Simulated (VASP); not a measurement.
The system is PbS.

```
CELL_PARAMETERS angstrom
2.07995 -5.99130 0.00000
2.07995 5.99130 0.00000
0.00000 0.00000 4.27932
ATOMIC_POSITIONS crystal
Pb 0.13056 0.86944 0.25000
Pb 0.86944 0.13056 0.75000
S 0.35480 0.64520 0.25000
S 0.64520 0.35480 0.75000
```

Program: VASP 6.6.1. Alike in all runs: task single point; potentials or basis VASP PAW PBE potentials, release 64 (Pb_d, S); no spin polarisation; cell as given; cutoff (eV) 520; smearing fermi-dirac 0.05 eV.

**Question.** Order these runs on this cell by their pressure, lowest first.
A. level PBE exchange alone; k mesh 7 × 7 × 6
B. level r2SCAN0; k mesh 4 × 4 × 3; grid for exact exchange (PRECFOCK) Normal; share of exact exchange 0.25
C. level B3LYP; k mesh 4 × 4 × 3; grid for exact exchange (PRECFOCK) Normal; share of exact exchange 0.2

**Answer.** B (-1.0 GPa), C (2.9 GPa), A (10.2 GPa).

Caveats: some runs use coarse meshes; the PAW data sets were made with another functional, which shifts forces and pressure a little (at least some runs); the cell stands under pressure (at least some runs).

Timing: 3 timed runs behind this (inputs of 4 atoms) took 79 s to 53 min of wall time each, on 1 to 4 MPI ranks of various AMD EPYC and Intel Xeon processors. The hosts were shared, so the times are rough.
